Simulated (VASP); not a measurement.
# Cd (P6_3/mmc) in VASP: notebook

Cd is run at these levels: PBEsol; tasks: single point.

Everything below comes from runs of VASP 6.6.1. Logs are shortened: lines on timing, memory, paths and dates and some standing lists are left out, and cuts for length are marked.

## (1) The cell of the first run

The structure is hexagonal, space group P6_3/mmc (No. 194). Conventional cell: a = 2.918 Å, b = 2.918 Å, c = 5.503 Å, α = 90.00°, β = 90.00°, γ = 120.00°. Within 3.8 Å of Cd (site symmetry -6m2) lie 12 Cd at 2.92 to 3.23 Å.

## (2) Single point, PBEsol (20.29 Å³/atom)

File INCAR:

```
  PREC = Accurate
  ENCUT = 520
  EDIFF = 1E-6
  ISMEAR = -1
  SIGMA = 0.05
  LREAL = False
  LASPH = True
  NELM = 100
  ALGO = Normal
  ISIF = 2
  LWAVE = False
  LCHARG = True
  GGA = PS
  LELF = True
  LVHAR = True
  NBANDS = 19
```

File KPOINTS:

```
regular mesh
0
Gamma
  14 14 7
```

File POSCAR:

```
Cd
1.0
    2.9180621286      0.0000000000      0.0000000000
   -1.4590310642      2.5271159331      0.0000000000
    0.0000000000      0.0000000000      5.5029719036
Cd
2
Direct
    0.3333333333      0.6666666667      0.2500000000
    0.6666666667      0.3333333333      0.7500000000
```

Potentials or basis: VASP PAW PBE potentials, release 64 (Cd).

On the command line:

```sh
> cat potpaw_PBE.64/Cd/POTCAR > POTCAR
> mpirun -np 1 vasp_std > vasp.out
```

OUTCAR:

```text
PREC = Accurate
   ENCUT = 520
   EDIFF = 1E-6
   ISMEAR = -1
   LREAL = False
   LASPH = True
   NELM = 100
   ISIF = 2
   GGA = PS

 ion  position               nearest neighbor table
   1  0.333  0.667  0.250-   2 3.23   2 3.23   2 3.23   2 3.23   2 3.23   2 3.23
   2  0.667  0.333  0.750-   1 3.23   1 3.23   1 3.23   1 3.23   1 3.23   1 3.23

  LATTYP: Found a hexagonal cell.
 ALAT       =     2.9180621286
 C/A-ratio  =     1.8858309594

  Lattice vectors:

 A1 = (   2.9180621286,   0.0000000000,   0.0000000000)
 A2 = (  -1.4590310642,   2.5271159331,   0.0000000000)
 A3 = (   0.0000000000,   0.0000000000,   5.5029719036)

Analysis of symmetry for initial positions (statically):
=====================================================================
 Subroutine PRICEL returns:
 Original cell was already a primitive cell.

 Routine SETGRP: Setting up the symmetry group for a
 hexagonal supercell.

 Subroutine GETGRP returns: Found 24 space group operations
 (whereof 12 operations were pure point group operations)
 out of a pool of 24 trial point group operations.

The static configuration has the point symmetry D_3d.
 The point group associated with its full space group is D_6h.

Analysis of symmetry for dynamics (positions and initial velocities):
=====================================================================
 Subroutine PRICEL returns:
 Original cell was already a primitive cell.

 Routine SETGRP: Setting up the symmetry group for a
 hexagonal supercell.

 Subroutine GETGRP returns: Found 24 space group operations
 (whereof 12 operations were pure point group operations)
 out of a pool of 24 trial point group operations.

The dynamic configuration has the point symmetry D_3d.
 The point group associated with its full space group is D_6h.

 Subroutine INISYM returns: Found 24 space group operations
 (whereof 12 operations are pure point group operations),
 and found     1 'primitive' translations

----------------------------------------------------------------------------------------

                                     Primitive cell

  volume of cell :      40.5805

  direct lattice vectors                    reciprocal lattice vectors
     2.918062129  0.000000000  0.000000000     0.342693183  0.197854002  0.000000000
    -1.459031064  2.527115933  0.000000000     0.000000000  0.395708003  0.000000000
     0.000000000  0.000000000  5.502971904     0.000000000  0.000000000  0.181719990

  length of vectors
     2.918062129  2.918062128  5.502971904     0.395708003  0.395708003  0.181719990

[... 79 lines left out ...]
   NELM   =    100;   NELMIN=  2; NELMDL= -5     # of ELM steps
   EDIFF  = 0.1E-05   stopping-criterion for ELM
   LREAL  =      F    real-space projection
   EDIFFG = 0.1E-04   stopping-criterion for IOM
   NSW    =      0    number of steps for IOM
   IBRION =     -1    ionic relax: 0-MD 1-quasi-New 2-CG
   NFREE  =      0    steps in history (QN), initial steepest desc. (CG)
   ISIF   =      2    stress and relaxation
   ISYM   =      2    0-nonsym 1-usesym 2-fastsym
   POTIM  = 0.5000    time-step for ionic-motion
   TEBEG  =    0.0;   TEEND  =   0.0 temperature during run
   PSTRESS=    0.0 pullay stress
   NELECT =      24.0000    total number of electrons
   NUPDOWN=      -1.0000    fix difference up-down
   EMIN   =  10.00;   EMAX   =-10.00  energy-range for DOS
   EFERMI =   0.00;   METHOD = LEGACY
   ISMEAR =    -1;   SIGMA  =   0.05  broadening in eV -4-tet -1-fermi 0-gaus
   EFERMI_NEDOS =   21; number of points for ismear=-14 and -15
   IALGO  =     38    algorithm
   IMIX   =      4    mixing-type and parameters
     AMIX     =   0.40;   BMIX     =  1.00
     AMIX_MAG =   1.60;   BMIX_MAG =  1.00
  volume/ion in A,a.u.               =      20.29       136.93
  Fermi-wavevector in a.u.,A,eV,Ry     =   1.374167  2.596799 25.692364  1.888336
  Thomas-Fermi vector in A             =   2.499618
   LORBIT       =      0    0 simple, 1 ext, 2 COOP (PROOUT), +10 PAW based schemes
   GGA     = PS    functional components
   LHFCALC =     F    Hartree Fock is set to
   AEXX    =    0.0000 exact exchange contribution
   IVDW    =     0    specifies the selected vdW correction
   LEPSILON=     F    determine dielectric tensor
   LRPA    =     F    only Hartree local field effects (RPA)
 non-spin polarized calculation
  energy-cutoff  :      520.00
  volume of cell :       40.58
 maximum number of plane-waves:      1119
 NGX is ok and might be reduce to    24

 number of electron      24.0000016 magnetization

 Free energy of the ion-electron system (eV)
  ---------------------------------------------------
  ext. energy  EPLUGINS =         0.00000000
  ---------------------------------------------------
  free energy    TOTEN  =        -2.37586351 eV

  energy without entropy =       -2.36966956  energy(sigma->0) =       -2.37276654

 E-fermi :   3.2511     XC(G=0): -11.5433

 val. band max:        3.2508957976   @ k =   0.3571   0.0714   0.0000
 cond. band min:       3.2655508366   @ k =   0.2143   0.1429   0.0000
 fundamental gap:      0.0146550390
 Fermi energy:         3.2510899597

 k-point     1 :       0.0000    0.0000    0.0000
  band No.  band energies     occupation
      1      -6.8768      2.00000
      2      -6.5908      2.00000
      3      -6.1131      2.00000
      4      -6.1131      2.00000
      5      -6.0532      2.00000
      6      -6.0532      2.00000
[... 505 lines left out ...]
      6      -5.8882      2.00000
[... 11 lines left out ...]
     18       9.5925      0.00000
     19      11.4556      0.00000

 [... further k-points ...]

------------------------ aborting loop because EDIFF is reached ----------------------------------------

  FORCE on cell =-STRESS in cart. coord.  units (eV):
  Direction    XX          YY          ZZ          XY          YZ          ZX
  --------------------------------------------------------------------------------------
  -------------------------------------------------------------------------------------
  Total        0.9560989      0.9560989      0.3605431      0.0000000     -0.0000000      0.0000000
  in kB       37.7482124     37.7482124     14.2347795      0.0000000     -0.0000000      0.0000000
  external PRESSURE =      29.9104015 kB  Pullay stress =       0.0000000 kB

 VOLUME and BASIS-vectors are now :
 -----------------------------------------------------------------------------
  energy-cutoff  :      520.00
  volume of cell :       40.58
      direct lattice vectors                 reciprocal lattice vectors
     2.918062129  0.000000000  0.000000000     0.342693183  0.197854002  0.000000000
    -1.459031064  2.527115933  0.000000000     0.000000000  0.395708003  0.000000000
     0.000000000  0.000000000  5.502971904     0.000000000  0.000000000  0.181719990

 POSITION                                       TOTAL-FORCE (eV/Angst)
 -----------------------------------------------------------------------------------
     -0.00000      1.68474      1.37574        -0.000000      0.000000      0.000000
      1.45903      0.84237      4.12723         0.000000     -0.000000      0.000000
 -----------------------------------------------------------------------------------
    total drift:                               -0.000000      0.000000     -0.000000

  FREE ENERGIE OF THE ION-ELECTRON SYSTEM (eV)
  ---------------------------------------------------
  free  energy   TOTEN  =        -2.3758635076 eV

  energy  without entropy=       -2.3696695644  energy(sigma->0) =       -2.37276654
```

stdout:

```text
POSCAR found type information on POSCAR Cd
 POSCAR found :  1 types and       2 ions
 scaLAPACK will be used
 -----------------------------------------------------------------------------
|                                                                             |
|                                                                             |
|     You enforced a specific xc type in the INCAR file but a different       |
|     I HOPE YOU KNOW WHAT YOU ARE DOING!                                     |
|                                                                             |
 -----------------------------------------------------------------------------

 LDA part: xc-table for (Slater+PW92), standard interpolation
 POSCAR, INCAR and KPOINTS ok, starting setup
 FFT: planning ... GRIDC
 FFT: planning ... GRID_SOFT
 FFT: planning ... GRID
 WAVECAR not read
 entering main loop
```

Run time: 25 s. Hardware: 1 thread of Intel Xeon 6975P-C (Granite Rapids), shared host; peak memory 0.19 GiB.

Results:

* Free energy: -2.3759 eV
* Pressure: 3.0 GPa
* Band gap on the k mesh: zero (bands 12 and 13 overlap by 4.35 eV)

Stress tensor (GPa, compression positive):
```
3.77 0.00 0.00
0.00 3.77 0.00
0.00 0.00 1.42
```

Caveat: the PAW data sets were made with another functional, which shifts forces and pressure a little.

## (3) Single point, PBEsol (equal xx and yy strain of -3 %)

File INCAR:

```
PREC     = Accurate       # precision mode
ENCUT    = 520            # plane-wave cutoff, eV
EDIFF    = 1E-6           # SCF threshold, eV
ISMEAR   = -1             # smearing method
SIGMA    = 0.05           # smearing width, eV
LREAL    = False          # projectors in reciprocal space
LASPH    = True           # aspherical terms in the spheres
NELM     = 60             # most SCF steps
ALGO     = Normal         # electronic algorithm
ISIF     = 2              # what is computed and relaxed
LWAVE    = False          # write WAVECAR
LCHARG   = False          # write CHGCAR
GGA      = PS             # functional
NBANDS   = 19             # bands
```

KPOINTS is that of step 2.

File POSCAR:

```
Cd
1.0
    2.8895063329      0.0000000000      0.0000000000
   -1.4447531664      2.5023858886      0.0000000000
    0.0000000000      0.0000000000      5.6176500000
Cd
2
Direct
    0.3333333333      0.6666666667      0.2500000000
    0.6666666667      0.3333333333      0.7500000000
```

Potentials or basis: VASP PAW PBE potentials, release 64 (Cd).

On the command line:

```sh
> cat potpaw_PBE.64/Cd/POTCAR > POTCAR
> mpirun -np 1 vasp_std > vasp.out
```

Run time: 26 s. Hardware: 1 thread of Intel Xeon 6975P-C (Granite Rapids), shared host; peak memory 0.19 GiB.

The run converged. Its results:

| Quantity | Value |
| --- | --- |
| Free energy | -2.3610 eV |
| Pressure | 3.6 GPa |
| Band gap on the k mesh | zero (bands 12 and 13 overlap by 4.90 eV) |

Stress tensor (GPa, compression positive):
```
4.84 0.00 0.00
0.00 4.84 0.00
0.00 0.00 1.22
```

Levels at points of the mesh, in eV from the Fermi level:
```csv
k point,band 9,band 10,band 11,band 12,band 13,band 14,band 15,band 16
"(0.00, 0.00, 0.00)",-8.76,-8.52,-8.52,-3.51,-3.36,10.05,14.69,14.98
"(0.50, 0.00, 0.00)",-8.18,-8.16,-2.49,-1.77,1.92,3.02,3.37,5.33
```

Caveat: the cell differs from its parent crystal (equal xx and yy strain of -3 %); the cell stands under pressure; the PAW data sets were made with another functional, which shifts forces and pressure a little.

## (4) Single point, PBEsol (20.72 Å³/atom)

This run uses another cell than the first one, of 20.72 Å³/atom.

File INCAR:

```
SYSTEM = Cd
ALGO     = Normal         ! electronic algorithm
EDIFF    = 1E-6           ! SCF threshold, eV
ENCUT    = 520            ! plane-wave cutoff, eV
GGA      = PS             ! functional
ISIF     = 2              ! what is computed and relaxed
ISMEAR   = -1             ! smearing method
LASPH    = .True.         ! aspherical terms in the spheres
LCHARG   = .False.        ! write CHGCAR
LREAL    = .False.        ! projectors in reciprocal space
LWAVE    = .False.        ! write WAVECAR
NBANDS   = 19             ! bands
NELM     = 100            ! most SCF steps
PREC     = Accurate       ! precision mode
SIGMA    = 0.05           ! smearing width, eV
```

File KPOINTS:

```
k-points
0
Gamma
  14 14 7
  0 0 0
```

File POSCAR:

```
Cd
1.0
    2.9386125390      0.0000000000      0.0000000000
   -1.4693062694      2.5449131106      0.0000000000
    0.0000000000      0.0000000000      5.5417265038
Cd
2
Direct
    0.3333333333      0.6666666667      0.2500000000
    0.6666666667      0.3333333333      0.7500000000
```

On the command line:

```sh
> cat potpaw_PBE.64/Cd/POTCAR > POTCAR
> mpirun -np 1 vasp_std > vasp.out
```

It took 36 s on 1 thread of Intel Xeon 6975P-C (Granite Rapids), shared host; peak memory 0.19 GiB.

The run converged. Its results:

| Property | Result |
| --- | --- |
| Free energy | -2.3877 eV |
| Pressure | 1.4 GPa |
| Band gap on the k mesh | zero (bands 12 and 13 overlap by 4.34 eV) |

Stress tensor (GPa, compression positive):
```
1.98 0.00 0.00
0.00 1.98 0.00
0.00 0.00 0.33
```

Levels at points of the mesh, in eV from the Fermi level:
```
           k point  band 8  band 9  band 10  band 11  band 12  band 13  band 14  band 15  band 16  band 17
(0.00, 0.00, 0.00)   -8.73   -8.73    -8.45    -8.45    -3.27    -3.01    10.78    14.62    15.28    15.30
(0.50, 0.00, 0.00)   -8.49   -8.17    -8.14    -2.48    -1.87     2.04     3.04     3.39     5.36     8.55
```

Caveat: the PAW data sets were made with another functional, which shifts forces and pressure a little.

## (5) Single point, PBEsol (zz strain of -3 %)

File INCAR:

```
ALGO     = Normal         # electronic algorithm
EDIFF    = 1E-6           # SCF threshold, eV
ENCUT    = 520            # plane-wave cutoff, eV
GGA      = PS             # functional
ISIF     = 2              # what is computed and relaxed
ISMEAR   = -1             # smearing method
LASPH    = T              # aspherical terms in the spheres
LCHARG   = F              # write CHGCAR
LREAL    = F              # projectors in reciprocal space
LWAVE    = F              # write WAVECAR
NBANDS   = 19             # bands
NELM     = 80             # most SCF steps
PREC     = Accurate       # precision mode
SIGMA    = 0.05           # smearing width, eV
```

File KPOINTS:

```
k-points
0
Gamma
  14 14 7
```

File POSCAR:

```
Cd
1.0
    2.9788725081      0.0000000000      0.0000000000
   -1.4894362540      2.5797792666      0.0000000000
    0.0000000000      0.0000000000      5.4491205000
Cd
2
Direct
    0.3333333333      0.6666666667      0.2500000000
    0.6666666667      0.3333333333      0.7500000000
```

On the command line:

```sh
> cat potpaw_PBE.64/Cd/POTCAR > POTCAR
> mpirun -np 1 vasp_std > vasp.out
```

It took 30 s on 1 thread of Intel Xeon 6975P-C (Granite Rapids), shared host; peak memory 0.19 GiB.

It converged, with:

- Free energy: -2.3952 eV
- Pressure: 0.2 GPa
- Band gap on the k mesh: zero (bands 12 and 13 overlap by 3.83 eV)

Stress tensor (GPa, compression positive):
```
 0.30  0.00  0.00
 0.00  0.30  0.00
 0.00  0.00 -0.12
```

Levels at points of the mesh, in eV from the Fermi level:
| k point | band 9 | band 10 | band 11 | band 12 | band 13 | band 14 | band 15 | band 16 |
| --- | --- | --- | --- | --- | --- | --- | --- | --- |
| (0.00, 0.00, 0.00) | -8.78 | -8.46 | -8.46 | -3.13 | -2.71 | 11.52 | 14.27 | 14.63 |
| (0.50, 0.00, 0.00) | -8.23 | -8.20 | -2.57 | -2.04 | 2.15 | 3.01 | 3.42 | 5.36 |

Caveat: the cell differs from its parent crystal (zz strain of -3 %); the PAW data sets were made with another functional, which shifts forces and pressure a little.

[end of part 1 of 2]

The gap in the log of VASP goes by the Fermi energy; the results here count the filled bands.